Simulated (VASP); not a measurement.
# Ge (Cmcm) in VASP: a series of runs

The runs below take Ge through single point, with LDA.

Program: VASP 6.6.1. These are calculated values, not measurements. Logs are shortened: lines on timing, memory, paths and dates and some standing lists are left out, and cuts for length are marked.

### Step 1. The cell of the first run

Symmetry: Cmcm, No. 63, orthorhombic system. The conventional cell has a = 2.976 Å, b = 5.189 Å, c = 4.728 Å, α = 90.00°, β = 90.00°, γ = 90.00°. Within 3.9 Å of Ge (site symmetry m2m) lie 12 Ge at 2.92 to 2.99 Å.

This isn't the form of Ge at room conditions, which is diamond.

### Step 2. Single point, LDA

Contents of INCAR:

```
SYSTEM = Ge
ALGO     = Normal         ! electronic algorithm
EDIFF    = 1E-6           ! SCF threshold, eV
ENCUT    = 500            ! plane-wave cutoff, eV
GGA_COMPAT= .False.      
ISIF     = 2              ! what is computed and relaxed
ISMEAR   = -1             ! smearing method
LASPH    = .True.         ! aspherical terms in the spheres
LCHARG   = .True.         ! write CHGCAR
LELF     = .True.         ! ELF
LREAL    = .False.        ! projectors in reciprocal space
LVHAR    = .True.       
LWAVE    = .False.        ! write WAVECAR
NBANDS   = 21             ! bands
NELM     = 120            ! most SCF steps
PREC     = Accurate       ! precision mode
SIGMA    = 0.1            ! smearing width, eV
```

Contents of KPOINTS:

```
k-points
0
Gamma
  5 5 3
  0 0 0
```

Contents of POSCAR:

```
Ge
1.0
    1.4880529300     -2.5946896100      0.0000000000
    1.4880529300      2.5946896100      0.0000000000
    0.0000000000      0.0000000000      4.7275957900
Ge
2
Direct
    0.6665533705      0.3334466295      0.2500000005
    0.3334466295      0.6665533705      0.7499999995
```

Potentials or basis: VASP PAW LDA potentials, release 64 (Ge_d).

Launch:

```bash
> cat potpaw_LDA.64/Ge_d/POTCAR > POTCAR
> mpirun -np 1 vasp_std > vasp.out
```

OUTCAR:

```text
SYSTEM = Ge
   EDIFF = 1E-6
   ENCUT = 500
   ISIF = 2
   ISMEAR = -1
   LASPH = .True.
   LREAL = .False.
   NELM = 120
   PREC = Accurate

 ion  position               nearest neighbor table
   1  0.667  0.333  0.250-
   2  0.333  0.667  0.750-

  LATTYP: Found a base centered orthorhombic cell.
 ALAT       =     2.9761058600
 B/A-ratio  =     1.7436809926
 C/A-ratio  =     1.5885173486

  Lattice vectors:

 A1 = (   1.4880529300,  -2.5946896100,   0.0000000000)
 A2 = (   1.4880529300,   2.5946896100,   0.0000000000)
 A3 = (   0.0000000000,   0.0000000000,   4.7275957900)

Analysis of symmetry for initial positions (statically):
=====================================================================
 Subroutine PRICEL returns:
 Original cell was already a primitive cell.

 Routine SETGRP: Setting up the symmetry group for a
 base centered orthorhombic supercell.

 Subroutine GETGRP returns: Found  8 space group operations
 (whereof  4 operations were pure point group operations)
 out of a pool of  8 trial point group operations.

The static configuration has the point symmetry C_2h.
 The point group associated with its full space group is D_2h.

Analysis of symmetry for dynamics (positions and initial velocities):
=====================================================================
 Subroutine PRICEL returns:
 Original cell was already a primitive cell.

 Routine SETGRP: Setting up the symmetry group for a
 base centered orthorhombic supercell.

 Subroutine GETGRP returns: Found  8 space group operations
 (whereof  4 operations were pure point group operations)
 out of a pool of  8 trial point group operations.

The dynamic configuration has the point symmetry C_2h.
 The point group associated with its full space group is D_2h.

 Subroutine INISYM returns: Found  8 space group operations
 (whereof  4 operations are pure point group operations),
 and found     1 'primitive' translations

----------------------------------------------------------------------------------------

                                     Primitive cell

  volume of cell :      36.5068

  direct lattice vectors                    reciprocal lattice vectors
     1.488052930 -2.594689610  0.000000000     0.336009553 -0.192701277  0.000000000
     1.488052930  2.594689610  0.000000000     0.336009553  0.192701277  0.000000000
     0.000000000  0.000000000  4.727595790     0.000000000  0.000000000  0.211524006

  length of vectors
[... 71 lines left out ...]
   LSORBIT =      F    spin-orbit coupling
   LASPH  =      T    aspherical Exc in radial PAW
   ENCUT  =  500.0 eV  36.75 Ry    6.06 a.u.   5.45  5.45  8.62*2*pi/ulx,y,z
   NELM   =    120;   NELMIN=  2; NELMDL= -5     # of ELM steps
   EDIFF  = 0.1E-05   stopping-criterion for ELM
   LREAL  =      F    real-space projection
   EDIFFG = 0.1E-04   stopping-criterion for IOM
   NSW    =      0    number of steps for IOM
   IBRION =     -1    ionic relax: 0-MD 1-quasi-New 2-CG
   NFREE  =      0    steps in history (QN), initial steepest desc. (CG)
   ISIF   =      2    stress and relaxation
   ISYM   =      2    0-nonsym 1-usesym 2-fastsym
   POTIM  = 0.5000    time-step for ionic-motion
   TEBEG  =    0.0;   TEEND  =   0.0 temperature during run
   PSTRESS=    0.0 pullay stress
   NELECT =      28.0000    total number of electrons
   NUPDOWN=      -1.0000    fix difference up-down
   EMIN   =  10.00;   EMAX   =-10.00  energy-range for DOS
   EFERMI =   0.00;   METHOD = LEGACY
   ISMEAR =    -1;   SIGMA  =   0.10  broadening in eV -4-tet -1-fermi 0-gaus
   EFERMI_NEDOS =   21; number of points for ismear=-14 and -15
   IALGO  =     38    algorithm
   IMIX   =      4    mixing-type and parameters
     AMIX     =   0.40;   BMIX     =  1.00
     AMIX_MAG =   1.60;   BMIX_MAG =  1.00
  volume/ion in A,a.u.               =      18.25       123.18
  Fermi-wavevector in a.u.,A,eV,Ry     =   1.498544  2.831837 30.553702  2.245634
  Thomas-Fermi vector in A             =   2.610289
   LORBIT       =      0    0 simple, 1 ext, 2 COOP (PROOUT), +10 PAW based schemes
   GGA     = CA    functional components
   LHFCALC =     F    Hartree Fock is set to
   AEXX    =    0.0000 exact exchange contribution
   IVDW    =     0    specifies the selected vdW correction
   LEPSILON=     F    determine dielectric tensor
   LRPA    =     F    only Hartree local field effects (RPA)
 non-spin polarized calculation
  energy-cutoff  :      500.00
  volume of cell :       36.51
 maximum number of plane-waves:       957
 NGX is ok and might be reduce to    24

 number of electron      28.0000012 magnetization

 Free energy of the ion-electron system (eV)
  ---------------------------------------------------
  ext. energy  EPLUGINS =         0.00000000
  ---------------------------------------------------
  free energy    TOTEN  =        -9.71541694 eV

  energy without entropy =       -9.67421654  energy(sigma->0) =       -9.69481674

 E-fermi :   6.6104     XC(G=0): -11.7443

 val. band max:        6.6099846456   @ k =  -0.4000   0.2000   0.3333
 cond. band min:       7.2437140619   @ k =  -0.4000   0.4000   0.0000
 fundamental gap:      0.6337294162
 Fermi energy:         6.6104274730

 k-point     1 :       0.0000    0.0000    0.0000
  band No.  band energies     occupation
      1     -17.9405      2.00000
      2     -17.9295      2.00000
      3     -17.9285      2.00000
      4     -17.9257      2.00000
      5     -17.9202      2.00000
      6     -17.9170      2.00000
[... 421 lines left out ...]
     20      16.2248      0.00000
     21      17.5445      0.00000

------------------------ aborting loop because EDIFF is reached ----------------------------------------

  FORCE on cell =-STRESS in cart. coord.  units (eV):
  Direction    XX          YY          ZZ          XY          YZ          ZX
  --------------------------------------------------------------------------------------
  -------------------------------------------------------------------------------------
  Total       -0.4631977     -0.5633845      0.7351968      0.0000000      0.0000000      0.0000000
  in kB      -20.3283850    -24.7252886     32.2656219      0.0000000      0.0000000      0.0000000
  external PRESSURE =      -4.2626839 kB  Pullay stress =       0.0000000 kB

 VOLUME and BASIS-vectors are now :
 -----------------------------------------------------------------------------
  energy-cutoff  :      500.00
  volume of cell :       36.51
      direct lattice vectors                 reciprocal lattice vectors
     1.488052930 -2.594689610  0.000000000     0.336009553 -0.192701277  0.000000000
     1.488052930  2.594689610  0.000000000     0.336009553  0.192701277  0.000000000
     0.000000000  0.000000000  4.727595790     0.000000000  0.000000000  0.211524006

 POSITION                                       TOTAL-FORCE (eV/Angst)
 -----------------------------------------------------------------------------------
      1.48805     -0.86431      1.18190         0.000000     -0.011492     -0.000000
      1.48805      0.86431      3.54570         0.000000      0.011492      0.000000
 -----------------------------------------------------------------------------------
    total drift:                               -0.000001      0.000000      0.000000

  FREE ENERGIE OF THE ION-ELECTRON SYSTEM (eV)
  ---------------------------------------------------
  free  energy   TOTEN  =        -9.7154169434 eV

  energy  without entropy=       -9.6742165449  energy(sigma->0) =       -9.69481674
```

OSZICAR:

```text
N       E                     dE             d eps       ncg     rms          rms(c)
DAV:   1     0.174313121942E+03    0.17431E+03   -0.13879E+04   848   0.365E+03
DAV:   2     0.131264948058E+02   -0.16119E+03   -0.15621E+03   766   0.568E+02
DAV:   3    -0.913710892737E+01   -0.22264E+02   -0.21992E+02   866   0.130E+02
DAV:   4    -0.974196340946E+01   -0.60485E+00   -0.60445E+00   871   0.247E+01
DAV:   5    -0.975100913239E+01   -0.90457E-02   -0.90452E-02   851   0.328E+00    0.173E+00
DAV:   6    -0.972606032819E+01    0.24949E-01   -0.21558E-02  1037   0.218E+00    0.925E-01
DAV:   7    -0.971579336481E+01    0.10267E-01   -0.12503E-02  1030   0.127E+00    0.873E-02
DAV:   8    -0.971541830820E+01    0.37506E-03   -0.95481E-04   895   0.546E-01    0.271E-02
DAV:   9    -0.971541686462E+01    0.14436E-05   -0.20332E-05   877   0.550E-02    0.102E-02
DAV:  10    -0.971541694340E+01   -0.78777E-07   -0.13299E-06   722   0.960E-03
   1 F= -.97154169E+01 E0= -.96948167E+01  d E =-.412004E-01
```

stdout:

```text
POSCAR found type information on POSCAR Ge
 POSCAR found :  1 types and       2 ions
 scaLAPACK will be used
 LDA part: xc-table for (Slater(with rela. corr.)+CA(PZ))
 , standard interpolation
 POSCAR, INCAR and KPOINTS ok, starting setup
 FFT: planning ... GRIDC
 FFT: planning ... GRID_SOFT
 FFT: planning ... GRID
 WAVECAR not read
 entering main loop
```

Run time: 8.6 s. Hardware: 1 thread of Intel Xeon 8481C, shared host; peak memory 0.14 GiB.

What came out:

```yaml
Free_energy: -9.7154 eV
Pressure: -0.4 GPa
Largest_force: 0.011 eV/Å
Band_gap_on_the_k_mesh: zero (bands 14 and 15 overlap by 7.70 eV)
```

Forces in eV/Å, atoms in the order of the input:
```
Ge   0.000 -0.011  0.000
Ge   0.000  0.011  0.000
```

Stress tensor (GPa, compression positive):
```
-2.03  0.00  0.00
 0.00 -2.47  0.00
 0.00  0.00  3.23
```

Levels at points of the mesh, in eV from the Fermi level:
| k point | band 12 | band 13 | band 14 | band 15 | band 16 | band 17 |
| --- | --- | --- | --- | --- | --- | --- |
| (0.00, 0.00, 0.00) | -7.34 | -5.32 | 6.69 | 6.81 | 8.77 | 8.88 |

Caveat: the k points lie up to 0.49 Å⁻¹ apart, too coarse for converged energies and pressures of a metal.

(Part 1 of 2 ends here.)

The gap in the log of VASP goes by the Fermi energy; the results here count the filled bands.